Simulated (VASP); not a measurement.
A run of VASP 6.6.1 is set up as follows.

The input INCAR:

```
ALGO     = Normal         # electronic algorithm
EDIFF    = 1E-7           # SCF threshold, eV
EDIFFG   = -0.04          # ionic threshold
ENCUT    = 600            # plane-wave cutoff, eV
GGA      = PE             # functional
GGA_COMPAT= False        
IBRION   = 2              # ionic algorithm
ISIF     = 3              # what is computed and relaxed
ISMEAR   = 0              # smearing method
LASPH    = True           # aspherical terms in the spheres
LCHARG   = False          # write CHGCAR
LREAL    = False          # projectors in reciprocal space
LWAVE    = False          # write WAVECAR
NELM     = 120            # most SCF steps
NELMIN   = 4            
NSW      = 90             # ionic steps
PREC     = Accurate       # precision mode
SIGMA    = 0.1            # smearing width, eV
```

File KPOINTS:

```
k-points
0
Gamma
  6 6 6
```

File POSCAR:

```
Be3Mo
1.0
    0.0000000000      2.7766035056      2.7766035056
    2.7766035056      0.0000000000      2.7766035056
    2.7766035056      2.7766035056      0.0000000000
Be Mo
3 1
Direct
    0.5000000000      0.5000000000      0.5000000000
    0.2500000000      0.2500000000      0.2500000000
    0.7500000000      0.7500000000      0.7500000000
    0.0000000000      0.0000000000      0.0000000000
```

Potentials or basis: VASP PAW PBE potentials, release 64 (Be, Mo_sv).

Run with:

```sh
$ cat potpaw_PBE.64/Be/POTCAR potpaw_PBE.64/Mo_sv/POTCAR > POTCAR
$ mpirun -np 1 vasp_std > vasp.out
```

(1) Estimate the relaxed cell.

(2) Estimate the space group after relaxing (to 0.1 Å).

Results:

(1) a = 3.861 Å, b = 3.861 Å, c = 3.861 Å, α = 60.00°, β = 60.00°, γ = 60.00°.

(2) Fm-3m (No. 225).

Cost: the PBE cell relaxation behind this (4 atoms in its input) took 37 s (wall time) on one MPI rank of Intel Xeon (Emerald Rapids). The host was shared with other jobs, which can slow a run.
